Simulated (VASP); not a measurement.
# Zn4SiN (P4/mmm) in VASP: notebook, part 2 of 2

VASP 6.6.1. The steps go on from the part before.

## 3. Single point, PBE

This run uses another cell than the first one, of 14.86 Å³/atom.

INCAR

```
SYSTEM = Zn4SiN
PREC = Accurate
ENCUT = 520
EDIFF = 1E-6
ISMEAR = 0
SIGMA = 0.1
LREAL = .False.
LASPH = .True.
NELM = 60
ALGO = Normal
ISIF = 2
LWAVE = .False.
LCHARG = .True.
GGA = PE
LELF = .True.
LVHAR = .True.
NBANDS = 38
```

KPOINTS

```
Automatic mesh
0
Gamma
  10 10 8
  0 0 0
```

POSCAR

```
Zn4SiN
1.0
    3.9868732953      0.0000000000      0.0000000000
    0.0000000000      3.9868732953      0.0000000000
    0.0000000000      0.0000000000      5.6085428301
Zn Si N
4 1 1
Direct
    0.5000000000      0.0000000000      0.7680806460
    0.0000000000      0.5000000000      0.2319193540
    0.5000000000      0.0000000000      0.2319193540
    0.0000000000      0.5000000000      0.7680806460
    0.5000000000      0.5000000000      0.5000000000
    0.0000000000      0.0000000000      0.0000000000
```

Potentials or basis: VASP PAW PBE potentials, release 64 (Zn, Si, N).

Launch:

```sh
cat potpaw_PBE.64/Zn/POTCAR potpaw_PBE.64/Si/POTCAR potpaw_PBE.64/N/POTCAR > POTCAR
mpirun -np 1 vasp_std > vasp.out
```

OUTCAR:

```text
SYSTEM = Zn4SiN
   PREC = Accurate
   ENCUT = 520
   EDIFF = 1E-6
   ISMEAR = 0
   LREAL = .False.
   LASPH = .True.
   NELM = 60
   ISIF = 2
   GGA = PE

 ion  position               nearest neighbor table
   1  0.500  0.000  0.768-   6 2.38   6 2.38   5 2.50   5 2.50   3 2.60   4 2.82   4 2.82   4 2.82
                             4 2.82   3 3.01
   2  0.000  0.500  0.232-   6 2.38   6 2.38   5 2.50   5 2.50   4 2.60   3 2.82   3 2.82   3 2.82
                             3 2.82   4 3.01
   3  0.500  0.000  0.232-   6 2.38   6 2.38   5 2.50   5 2.50   1 2.60   2 2.82   2 2.82   2 2.82
                             2 2.82   1 3.01
   4  0.000  0.500  0.768-   6 2.38   6 2.38   5 2.50   5 2.50   2 2.60   1 2.82   1 2.82   1 2.82
                             1 2.82   2 3.01
   5  0.500  0.500  0.500-   1 2.50   2 2.50   3 2.50   4 2.50   1 2.50   3 2.50   2 2.50   4 2.50

   6  0.000  0.000  0.000-   1 2.38   2 2.38   3 2.38   4 2.38   2 2.38   4 2.38   1 2.38   3 2.38

  LATTYP: Found a simple tetragonal cell.
 ALAT       =     3.9868732953
 C/A-ratio  =     1.4067522127

  Lattice vectors:

 A1 = (   3.9868732953,   0.0000000000,   0.0000000000)
 A2 = (   0.0000000000,   3.9868732953,   0.0000000000)
 A3 = (   0.0000000000,   0.0000000000,   5.6085428301)

Analysis of symmetry for initial positions (statically):
=====================================================================
 Subroutine PRICEL returns:
 Original cell was already a primitive cell.

 Routine SETGRP: Setting up the symmetry group for a
 simple tetragonal supercell.

 Subroutine GETGRP returns: Found 16 space group operations
 (whereof 16 operations were pure point group operations)
 out of a pool of 16 trial point group operations.

The static configuration has the point symmetry D_4h.

Analysis of symmetry for dynamics (positions and initial velocities):
=====================================================================
 Subroutine PRICEL returns:
 Original cell was already a primitive cell.
[... 139 lines left out ...]
  Thomas-Fermi vector in A             =   2.532316
   LORBIT       =      0    0 simple, 1 ext, 2 COOP (PROOUT), +10 PAW based schemes
   GGA     = PE    functional components
   LHFCALC =     F    Hartree Fock is set to
   AEXX    =    0.0000 exact exchange contribution
   IVDW    =     0    specifies the selected vdW correction
   LEPSILON=     F    determine dielectric tensor
   LRPA    =     F    only Hartree local field effects (RPA)
 non-spin polarized calculation
 Gauss-broadening in eV      SIGMA  =   0.10
  energy-cutoff  :      520.00
  volume of cell :       89.15
 maximum number of plane-waves:      2437
 NGX is ok and might be reduce to    30

 number of electron      57.0000023 magnetization

 Free energy of the ion-electron system (eV)
  ---------------------------------------------------
  ext. energy  EPLUGINS =         0.00000000
  ---------------------------------------------------
  free energy    TOTEN  =       -16.00965874 eV

  energy without entropy =      -16.00056062  energy(sigma->0) =      -16.00510968

 E-fermi :   3.9267     XC(G=0): -11.0016

 val. band max:        3.9239031954   @ k =   0.5000   0.5000   0.1250
 cond. band min:       3.9484062727   @ k =   0.5000   0.3000   0.1250
 fundamental gap:      0.0245030773
 Fermi energy:         3.9266799545

 k-point     1 :       0.0000    0.0000    0.0000
  band No.  band energies     occupation
      1     -10.6593      2.00000
      2      -6.5992      2.00000
      3      -4.4174      2.00000
      4      -4.2063      2.00000
      5      -4.2063      2.00000
      6      -4.1380      2.00000
[... 973 lines left out ...]
     37      11.4744      0.00000
     38      11.5721      0.00000

 [... further k-points ...]

------------------------ aborting loop because EDIFF is reached ----------------------------------------

  FORCE on cell =-STRESS in cart. coord.  units (eV):
  Direction    XX          YY          ZZ          XY          YZ          ZX
  --------------------------------------------------------------------------------------
  -------------------------------------------------------------------------------------
  Total        0.1611317      0.1611317      0.1279757      0.0000000      0.0000000      0.0000000
  in kB        2.8958547      2.8958547      2.2999750      0.0000000      0.0000000      0.0000000
  external PRESSURE =       2.6972282 kB  Pullay stress =       0.0000000 kB

 VOLUME and BASIS-vectors are now :
 -----------------------------------------------------------------------------
  energy-cutoff  :      520.00
  volume of cell :       89.15
      direct lattice vectors                 reciprocal lattice vectors
     3.986873295  0.000000000  0.000000000     0.250823120  0.000000000  0.000000000
     0.000000000  3.986873295  0.000000000     0.000000000  0.250823120  0.000000000
     0.000000000  0.000000000  5.608542830     0.000000000  0.000000000  0.178299432

 POSITION                                       TOTAL-FORCE (eV/Angst)
 -----------------------------------------------------------------------------------
      1.99344      0.00000      4.30781        -0.000000      0.000000     -0.008715
      0.00000      1.99344      1.30073        -0.000000     -0.000000      0.008715
      1.99344      0.00000      1.30073         0.000000      0.000000      0.008715
      0.00000      1.99344      4.30781         0.000000     -0.000000     -0.008715
      1.99344      1.99344      2.80427         0.000000      0.000000      0.000000
      0.00000      0.00000      0.00000         0.000000      0.000000      0.000000
 -----------------------------------------------------------------------------------
    total drift:                                0.000000     -0.000000      0.000000

  FREE ENERGIE OF THE ION-ELECTRON SYSTEM (eV)
  ---------------------------------------------------
  free  energy   TOTEN  =       -16.0096587357 eV

  energy  without entropy=      -16.0005606223  energy(sigma->0) =      -16.00510968
```

stdout:

```text
POSCAR found type information on POSCAR ZnSiN
 POSCAR found :  3 types and       6 ions
 scaLAPACK will be used
 LDA part: xc-table for (Slater+PW92), standard interpolation
 POSCAR, INCAR and KPOINTS ok, starting setup
 FFT: planning ... GRIDC
 FFT: planning ... GRID_SOFT
 FFT: planning ... GRID
 WAVECAR not read
 entering main loop
```

Wall time 4.4 min (1 thread of Intel Xeon 8481C, shared host); peak memory 0.4 GiB.

Results:

```yaml
Free_energy: -16.0097 eV
Pressure: 0.3 GPa
Largest_force: 0.009 eV/Å
Band_gap_on_the_k_mesh: zero (an odd number of electrons rules out a gap without spin polarisation)
```

Forces in eV/Å, atoms in the order of the input:
```
Zn   0.000  0.000 -0.009
Zn   0.000  0.000  0.009
Zn   0.000  0.000  0.009
Zn   0.000  0.000 -0.009
Si   0.000  0.000  0.000
N    0.000  0.000  0.000
```

## 4. Single point, PBE

INCAR

```
ALGO     = Normal         # electronic algorithm
EDIFF    = 1E-7           # SCF threshold, eV
ENCUT    = 520            # plane-wave cutoff, eV
GGA      = PE             # functional
ISIF     = 2              # what is computed and relaxed
ISMEAR   = 0              # smearing method
LASPH    = True           # aspherical terms in the spheres
LCHARG   = True           # write CHGCAR
LELF     = True           # ELF
LREAL    = False          # projectors in reciprocal space
LVHAR    = True         
LWAVE    = False          # write WAVECAR
NBANDS   = 38             # bands
NELM     = 100            # most SCF steps
PREC     = Accurate       # precision mode
SIGMA    = 0.1            # smearing width, eV
```

KPOINTS

```
k-points
0
Gamma
  4 4 4
```

POSCAR

```
Zn4SiN
1.0
    3.9144153114      0.0000000000      0.0000000000
    0.0000000000      3.9144153114      0.0000000000
    0.0000000000      0.0000000000      5.8039311519
Zn Si N
4 1 1
Direct
    0.5000000000      0.0000000000      0.7716135882
    0.0000000000      0.5000000000      0.2283864118
    0.5000000000      0.0000000000      0.2283864118
    0.0000000000      0.5000000000      0.7716135882
    0.5000000000      0.5000000000      0.5000000000
    0.0000000000      0.0000000000      0.0000000000
```

Potentials or basis: VASP PAW PBE potentials, release 64 (Zn, Si, N).

Launch:

```sh
cat potpaw_PBE.64/Zn/POTCAR potpaw_PBE.64/Si/POTCAR potpaw_PBE.64/N/POTCAR > POTCAR
mpirun -np 1 vasp_std > vasp.out
```

OUTCAR:

```text
EDIFF = 1E-7
   ENCUT = 520
   GGA = PE
   ISIF = 2
   ISMEAR = 0
   LASPH = True
   LREAL = False
   NELM = 100
   PREC = Accurate

 ion  position               nearest neighbor table
   1  0.500  0.000  0.772-   6 2.36   6 2.36   5 2.51   5 2.51   3 2.65   4 2.77   4 2.77   4 2.77
                             4 2.77
   2  0.000  0.500  0.228-   6 2.36   6 2.36   5 2.51   5 2.51   4 2.65   3 2.77   3 2.77   3 2.77
                             3 2.77
   3  0.500  0.000  0.228-   6 2.36   6 2.36   5 2.51   5 2.51   1 2.65   2 2.77   2 2.77   2 2.77
                             2 2.77
   4  0.000  0.500  0.772-   6 2.36   6 2.36   5 2.51   5 2.51   2 2.65   1 2.77   1 2.77   1 2.77
                             1 2.77
   5  0.500  0.500  0.500-   1 2.51   2 2.51   3 2.51   4 2.51   1 2.51   3 2.51   2 2.51   4 2.51

   6  0.000  0.000  0.000-   1 2.36   2 2.36   3 2.36   4 2.36   2 2.36   4 2.36   1 2.36   3 2.36

  LATTYP: Found a simple tetragonal cell.
 ALAT       =     3.9144153114
 C/A-ratio  =     1.4827070431

  Lattice vectors:

 A1 = (   3.9144153114,   0.0000000000,   0.0000000000)
 A2 = (   0.0000000000,   3.9144153114,   0.0000000000)
 A3 = (   0.0000000000,   0.0000000000,   5.8039311519)

Analysis of symmetry for initial positions (statically):
=====================================================================
 Subroutine PRICEL returns:
 Original cell was already a primitive cell.

 Routine SETGRP: Setting up the symmetry group for a
 simple tetragonal supercell.

 Subroutine GETGRP returns: Found 16 space group operations
 (whereof 16 operations were pure point group operations)
 out of a pool of 16 trial point group operations.

The static configuration has the point symmetry D_4h.

Analysis of symmetry for dynamics (positions and initial velocities):
=====================================================================
 Subroutine PRICEL returns:
 Original cell was already a primitive cell.

[... 130 lines left out ...]
  Fermi-wavevector in a.u.,A,eV,Ry     =   1.411501  2.667350 27.107353  1.992334
  Thomas-Fermi vector in A             =   2.533346
   LORBIT       =      0    0 simple, 1 ext, 2 COOP (PROOUT), +10 PAW based schemes
   GGA     = PE    functional components
   LHFCALC =     F    Hartree Fock is set to
   AEXX    =    0.0000 exact exchange contribution
   IVDW    =     0    specifies the selected vdW correction
   LEPSILON=     F    determine dielectric tensor
   LRPA    =     F    only Hartree local field effects (RPA)
 non-spin polarized calculation
 Gauss-broadening in eV      SIGMA  =   0.10
  energy-cutoff  :      520.00
  volume of cell :       88.93
 maximum number of plane-waves:      2416
 NGX is ok and might be reduce to    30

 number of electron      56.9999928 magnetization

 Free energy of the ion-electron system (eV)
  ---------------------------------------------------
  ext. energy  EPLUGINS =         0.00000000
  ---------------------------------------------------
  free energy    TOTEN  =       -15.89820257 eV

  energy without entropy =      -15.88337417  energy(sigma->0) =      -15.89078837

 E-fermi :   3.9823     XC(G=0): -11.0219

 val. band max:        3.9634892950   @ k =   0.0000   0.0000   0.0000
 cond. band min:       3.9871021288   @ k =   0.2500   0.2500   0.5000
 fundamental gap:      0.0236128338
 Fermi energy:         3.9822844593

 k-point     1 :       0.0000    0.0000    0.0000
  band No.  band energies     occupation
      1     -10.7543      2.00000
      2      -6.5585      2.00000
      3      -4.5231      2.00000
      4      -4.1832      2.00000
      5      -4.1705      2.00000
      6      -4.1705      2.00000
[... 727 lines left out ...]
     37      10.3610      0.00000
     38      10.3610      0.00000

------------------------ aborting loop because EDIFF is reached ----------------------------------------

  FORCE on cell =-STRESS in cart. coord.  units (eV):
  Direction    XX          YY          ZZ          XY          YZ          ZX
  --------------------------------------------------------------------------------------
  -------------------------------------------------------------------------------------
  Total        0.3020227      0.3020227      0.0852852      0.0000000      0.0000000     -0.0000000
  in kB        5.4411936      5.4411936      1.5364846      0.0000000      0.0000000     -0.0000000
  external PRESSURE =       4.1396239 kB  Pullay stress =       0.0000000 kB

 VOLUME and BASIS-vectors are now :
 -----------------------------------------------------------------------------
  energy-cutoff  :      520.00
  volume of cell :       88.93
      direct lattice vectors                 reciprocal lattice vectors
     3.914415311  0.000000000  0.000000000     0.255465994  0.000000000  0.000000000
     0.000000000  3.914415311  0.000000000     0.000000000  0.255465994  0.000000000
     0.000000000  0.000000000  5.803931152     0.000000000  0.000000000  0.172297013

 POSITION                                       TOTAL-FORCE (eV/Angst)
 -----------------------------------------------------------------------------------
      1.95721      0.00000      4.47839         0.000000      0.000000     -0.014545
      0.00000      1.95721      1.32554        -0.000000     -0.000000      0.014545
      1.95721      0.00000      1.32554        -0.000000      0.000000      0.014545
      0.00000      1.95721      4.47839         0.000000     -0.000000     -0.014545
      1.95721      1.95721      2.90197        -0.000000      0.000000      0.000000
      0.00000      0.00000      0.00000        -0.000000      0.000000      0.000000
 -----------------------------------------------------------------------------------
    total drift:                                0.000000     -0.000000     -0.000000

  FREE ENERGIE OF THE ION-ELECTRON SYSTEM (eV)
  ---------------------------------------------------
  free  energy   TOTEN  =       -15.8982025659 eV

  energy  without entropy=      -15.8833741654  energy(sigma->0) =      -15.89078837
```

OSZICAR:

```text
N       E                     dE             d eps       ncg     rms          rms(c)
DAV:   1     0.384568785537E+03    0.38457E+03   -0.26489E+04  1368   0.209E+03
DAV:   2     0.211885644619E+02   -0.36338E+03   -0.34980E+03  1368   0.423E+02
DAV:   3    -0.171696761813E+02   -0.38358E+02   -0.37403E+02  1560   0.130E+02
DAV:   4    -0.185452700679E+02   -0.13756E+01   -0.13697E+01  1488   0.237E+01
DAV:   5    -0.185596997605E+02   -0.14430E-01   -0.14428E-01  1510   0.225E+00    0.106E+01
DAV:   6    -0.162925047828E+02    0.22672E+01   -0.12890E+01  1834   0.522E+01    0.869E+00
DAV:   7    -0.159183581338E+02    0.37415E+00   -0.40309E+00  1512   0.127E+01    0.448E+00
DAV:   8    -0.159068795246E+02    0.11479E-01   -0.48673E-01  1452   0.417E+00    0.176E+00
DAV:   9    -0.158982230464E+02    0.86565E-02   -0.19525E-02  1746   0.123E+00    0.291E-01
DAV:  10    -0.158981512018E+02    0.71845E-04   -0.46662E-03  1532   0.403E-01    0.121E-01
DAV:  11    -0.158981821645E+02   -0.30963E-04   -0.40267E-04  1454   0.123E-01    0.650E-02
DAV:  12    -0.158982062087E+02   -0.24044E-04   -0.13803E-04  1464   0.445E-02    0.191E-02
DAV:  13    -0.158982025432E+02    0.36656E-05   -0.12088E-05  1496   0.204E-02    0.577E-03
DAV:  14    -0.158982025126E+02    0.30594E-07   -0.20463E-06  1476   0.603E-03    0.108E-03
DAV:  15    -0.158982025659E+02   -0.53306E-07   -0.91749E-08  1076   0.202E-03
   1 F= -.15898203E+02 E0= -.15890788E+02  d E =-.148284E-01
```

stdout:

```text
POSCAR found type information on POSCAR ZnSiN
 POSCAR found :  3 types and       6 ions
 scaLAPACK will be used
 LDA part: xc-table for (Slater+PW92), standard interpolation
 POSCAR, INCAR and KPOINTS ok, starting setup
 FFT: planning ... GRIDC
 FFT: planning ... GRID_SOFT
 FFT: planning ... GRID
 WAVECAR not read
 entering main loop
```

Wall time 39 s (1 thread of Oxide Virtual Turin-like, shared host); peak memory 0.18 GiB.

What came out:

```
Free energy            : -15.8982 eV
Pressure               : 0.4 GPa
Largest force          : 0.015 eV/Å
Band gap on the k mesh : zero (an odd number of electrons rules out a gap without spin polarisation)
```

Forces in eV/Å, atoms in the order of the input:
```
Zn   0.000  0.000 -0.015
Zn   0.000  0.000  0.015
Zn   0.000  0.000  0.015
Zn   0.000  0.000 -0.015
Si   0.000  0.000  0.000
N    0.000  0.000  0.000
```

Stress tensor (GPa, compression positive):
```
0.54 0.00 0.00
0.00 0.54 0.00
0.00 0.00 0.15
```

Caveat: the k points lie up to 0.40 Å⁻¹ apart, too coarse for converged energies and pressures of a metal.

## 5. Overview

```tsv
spin	cell	k mesh	gap on the mesh (eV)	pressure (GPa)	largest force (eV/Å)
collinear, ferromagnetic start	a = 3.914, b = 3.914, c = 5.804 Å, 6 atoms, atomic positions A	4 × 4 × 4	none	0.4	0.01
off	a = 3.987, b = 3.987, c = 5.609 Å, 6 atoms, atomic positions B	10 × 10 × 8	none	0.3	0.01
off	a = 3.914, b = 3.914, c = 5.804 Å, 6 atoms, atomic positions A	4 × 4 × 4	none	0.4	0.01
```

Alike in all rows: task single point; level PBE; potentials or basis VASP PAW PBE potentials, release 64 (Zn, Si, N); cutoff (eV) 520; smearing gaussian 0.1 eV.

Caveats: some runs use coarse meshes.

Total energies depend on the potentials used, so only differences within one code and one set of settings carry meaning.

The gap in the log of VASP goes by the Fermi energy; the results here count the filled bands.